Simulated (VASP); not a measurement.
PbS, 2 atoms in the cell. Symmetry: F-43m, No. 216, cubic system. The conventional cell has a = 6.602 Å, b = 6.602 Å, c = 6.602 Å, α = 90.00°, β = 90.00°, γ = 90.00°. Pb (site symmetry -43m) has 4 S at 2.86 Å within 3.8 Å. Within 3.8 Å of S (site symmetry -43m) lie 4 Pb at 2.86 Å. 

```yaml
Program: VASP 6.6.1
Task: G0W0 quasiparticle levels
Functional: LDA
Potentials_or_basis: VASP PAW LDA potentials, release 64 (Pb_d_GW, S_GW)
Cutoff: 500 eV
k_mesh: 2 × 2 × 2
Occupations: gaussian, width 0.01 eV
Spin: no spin polarisation
Dipole_correction: no
GW_scheme: G0W0
GW_iterations: 1
Cutoff_of_the_response_function: 60
Frequency_points: 48
Empty_bands: 30
Further_INCAR_settings: ALGO = EVGW0; EDIFF = 1e-08; NBANDS = 41
```

Potentials or basis: VASP PAW LDA potentials, release 64 (Pb_d_GW, S_GW).

The run is started by

```sh
$ cat potpaw_LDA.64/Pb_d_GW/POTCAR potpaw_LDA.64/S_GW/POTCAR > POTCAR
$ cp INCAR.step1 INCAR
$ mpirun -np 1 vasp_std > vasp.out
$ cp INCAR.step2 INCAR
$ mpirun -np 1 vasp_std > vasp.out
$ cp INCAR.step3 INCAR
$ mpirun -np 1 vasp_std > vasp.out
```

Hardware: 1 thread of Intel Xeon 8259CL, with other jobs on the host.

How long does it take, and how much memory?

Wall time 85 s on 1 thread of Intel Xeon 8259CL, on a shared host, peak memory 0.66 GiB. Counts: k points 3.
